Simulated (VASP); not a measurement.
ZrS2, 3 atoms in the cell. The cell holds a slab with vacuum, 3 atoms: a = 3.659 Å, b = 3.659 Å, c = 24.060 Å, α = 90.00°, β = 90.00°, γ = 120.00°. 

| Property | Result |
| --- | --- |
| Program | VASP 6.6.1 |
| Task | single point |
| Functional | PBE |
| Dispersion | D4 |
| Potentials or basis | VASP PAW PBE potentials, release 64 (S, Zr_sv) |
| Cutoff | 400 eV |
| k mesh | 12 × 12 × 1 |
| Occupations | gaussian, width 0.04 eV |
| Spin | no spin polarisation |
| Dipole correction | yes |
| Further INCAR settings | ALGO = Normal; EDIFF = 1e-06; NBANDS = 19; NELMDL = -8 |

Potentials or basis: VASP PAW PBE potentials, release 64 (S, Zr_sv).

Run with:

```sh
$ cat potpaw_PBE.64/S/POTCAR potpaw_PBE.64/Zr_sv/POTCAR > POTCAR
$ mpirun -np 1 vasp_std > vasp.out
```

Hardware: 1 thread of Intel(R) Xeon(R) Processor (Emerald Rapids), on a shared host.

Question: Estimate the wall time of this run.

Answer: Wall time 91 s on 1 thread of Intel(R) Xeon(R) Processor (Emerald Rapids), with other jobs on the host, peak memory 0.31 GiB. Counts: scf iterations 25, k points 19.
